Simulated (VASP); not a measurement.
Wanted: the native input for a VASP 6.6.1 run.

* Task: electric field gradients
* Functional: PBE
* Potentials or basis: VASP PAW PBE potentials, release 64 (Rh_pv)
* Cutoff: 400 eV
* k mesh: 14 × 14 × 14
* Occupations: fermi-dirac, width 0.08 eV
* Spin: no spin polarisation
* Dipole correction: no
* Further INCAR settings: ALGO = Normal; EDIFF = 1e-08; NBANDS = 14

The structure of Rh lies in POSCAR:

```
Rh
1.0
    2.4847328017      0.0000000000      0.0000000000
    0.0000000000      2.4847328017      0.0000000000
    0.0000000000      0.0000000000      2.4847328017
Rh
1
Direct
    0.0000000000      0.0000000000      0.0000000000
```

This isn't the form of Rh at room conditions, which is fcc.

These files were run (other wordings do the same):

INCAR

```
SYSTEM = Rh
  PREC = Accurate
  ENCUT = 400
  EDIFF = 1E-8
  ISMEAR = -1
  SIGMA = 0.08
  LREAL = .FALSE.
  LASPH = .TRUE.
  NELM = 120
  ALGO = Normal
  ISIF = 2
  LWAVE = .FALSE.
  LCHARG = .FALSE.
  GGA = PE
  LEFG = .TRUE.
  NBANDS = 14
  GGA_COMPAT = .FALSE.
```

KPOINTS

```
regular mesh
0
G
  14 14 14
  0 0 0
```

Potentials or basis: VASP PAW PBE potentials, release 64 (Rh_pv).

Command:

```bash
$ cat potpaw_PBE.64/Rh_pv/POTCAR > POTCAR
$ mpirun -np 1 vasp_std > vasp.out
```

It gave:

The pressure is 12.0 GPa, the band gap on the k mesh is zero (an odd number of electrons rules out a gap without spin polarisation) and the largest electric field gradient by atom is under 0.05 V/Å² on every atom.

Caveat: the cell stands under pressure.

It took 15 s on 1 thread of Intel Xeon 8259CL, with other jobs on the host, peak memory 0.12 GiB.
